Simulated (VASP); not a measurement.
A run of VASP 6.6.1 is set up as follows.

POSCAR

```
Ga2SbP3
1.0
    2.5407128373      1.4668812388      5.1853760662
   -2.5407128373      1.4668812388      5.1853760662
    0.0000000000     -2.9337624829      5.1853760647
Ga Sb P
2 1 3
Direct
    0.5979176598      0.5979176598      0.5979176598
    0.4020823402      0.4020823402      0.4020823402
    0.0000000000      0.0000000000      0.0000000000
    0.0000000000      0.5000000000      0.0000000000
    0.5000000000      0.0000000000      0.0000000000
    0.0000000000      0.0000000000      0.5000000000
```

The input INCAR.step1:

```
SYSTEM = Ga2SbP3
  PREC = Accurate
  ENCUT = 550
  ISMEAR = -1
  SIGMA = 0.03
  LREAL = .False.
  LASPH = .True.
  NELM = 120
  NBANDS = 32
  GGA = PE
  ALGO = Normal
  EDIFF = 1E-5
  LWAVE = .True.
  LCHARG = .False.
  GGA_COMPAT = .False.
```

File INCAR.step2:

```
SYSTEM = Ga2SbP3
  PREC = Accurate
  ENCUT = 550
  EDIFF = 1E-6
  ISMEAR = -1
  SIGMA = 0.03
  LREAL = .False.
  LASPH = .True.
  NELM = 120
  ALGO = Normal
  ISIF = 2
  LWAVE = .False.
  LCHARG = .False.
  METAGGA = R2SCAN
  LMIXTAU = .True.
  LUSE_VDW = .True.
  IVDW_NL = 2
  BPARAM = 11.95
  CPARAM = 0.0093
  NBANDS = 32
  ISTART = 1
  GGA_COMPAT = .False.
```

File KPOINTS:

```
Automatic mesh
0
Gamma
  6 6 6
  0 0 0
```

Potentials or basis: VASP PAW PBE potentials, release 64 (Ga_d, Sb, P).

Command:

```console
$ cat potpaw_PBE.64/Ga_d/POTCAR potpaw_PBE.64/Sb/POTCAR potpaw_PBE.64/P/POTCAR > POTCAR
$ cp INCAR.step1 INCAR
$ mpirun -np 1 vasp_std > vasp.out
$ cp INCAR.step2 INCAR
$ mpirun -np 1 vasp_std > vasp.out
```

Q: Estimate the band gap on the k mesh.

A: Zero (bands 23 and 24 overlap by 1.96 eV).

Q: Predict the pressure.

A: 0.0 GPa.

Forces in eV/Å, atoms in the order of the input:
```
Ga   0.000  0.000  0.002
Ga   0.000  0.000 -0.002
Sb   0.000  0.000  0.000
P    0.000  0.000  0.000
P    0.000  0.000  0.000
P    0.000  0.000  0.000
```

Caveat: the PAW data sets were made with another functional, which shifts forces and pressure a little; spin-orbit coupling is left out, which moves the levels of the heavy elements.

The VASP run behind this (6 atoms in its input) took 17 min on one MPI rank of virtual AMD Turin. The host was shared with other jobs, which can slow a run.
